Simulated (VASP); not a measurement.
A run of VASP 6.6.1 is set up as follows.

The input POSCAR:

```
VAu
1.0
    0.0000000000      2.5615591651      2.5615591651
    2.5615591651      0.0000000000      2.5615591651
    2.5615591651      2.5615591651      0.0000000000
V Au
1 1
Direct
    0.0000000000      0.0000000000      0.0000000000
    0.7500000000      0.7500000000      0.7500000000
```

Contents of INCAR.step1:

```
ALGO = Normal
EDIFF = 1E-4
ENCUT = 600
GGA = PE
ISMEAR = 0
ISPIN = 2
LASPH = True
LCHARG = False
LMAXMIX = 4
LREAL = False
LWAVE = True
MAGMOM = 1.36 0
NELM = 150
PREC = Accurate
SIGMA = 0.1
```

INCAR.step2

```
ALGO = Normal
EDIFF = 1E-6
EDIFFG = -0.04
ENCUT = 600
IBRION = 2
ISIF = 3
ISMEAR = 0
ISPIN = 2
ISTART = 1
LASPH = True
LCHARG = False
LMAXMIX = 4
LMIXTAU = True
LORBIT = 11
LREAL = False
LWAVE = False
MAGMOM = 1.36 0
METAGGA = R2SCAN
NELM = 150
NSW = 90
PREC = Accurate
SIGMA = 0.1
```

The input KPOINTS:

```
k-points
0
Gamma
  6 6 6
```

Potentials or basis: VASP PAW PBE potentials, release 64 (V_sv, Au).

The run is started by

```sh
$ cat potpaw_PBE.64/V_sv/POTCAR potpaw_PBE.64/Au/POTCAR > POTCAR
$ cp INCAR.step1 INCAR
$ mpirun -np 1 vasp_std > vasp.out
$ cp INCAR.step2 INCAR
$ mpirun -np 1 vasp_std > vasp.out
```

Problem. Estimate the relaxed cell.

Solution. a = 4.078 Å, b = 4.078 Å, c = 4.078 Å, α = 60.00°, β = 60.00°, γ = 60.00°.

Problem. Predict the net moment.

Solution. 2.20 μB per cell.

Problem. Estimate the site moments.

Solution. V +2.05; Au -0.02 μB.

Step by step:
| step | energy change (eV) | largest force (eV/Å) | pressure (GPa) | volume (Å³) |
| --- | --- | --- | --- | --- |
| 1 | 0.0000 | 0.0000 | 61.52 | 33.62 |
| 2 | -0.9940 | 0.0000 | -7.87 | 75.81 |
| 3 | -1.9299 | 0.0000 | -2.36 | 50.22 |
| 4 | -1.9423 | 0.0000 | -1.36 | 49.21 |
| 5 | -1.9476 | 0.0000 | 0.18 | 47.95 |

Caveat: the volume moved by over 15 % at a fixed basis, so the end points are rough; the PAW data sets were made with another functional, which shifts forces and pressure a little.

Timing: the r2SCAN cell relaxation behind this (2 atoms in its input) took 6.2 min on one MPI rank of Intel Xeon Platinum 8488C (Sapphire Rapids). The host was shared with other jobs.
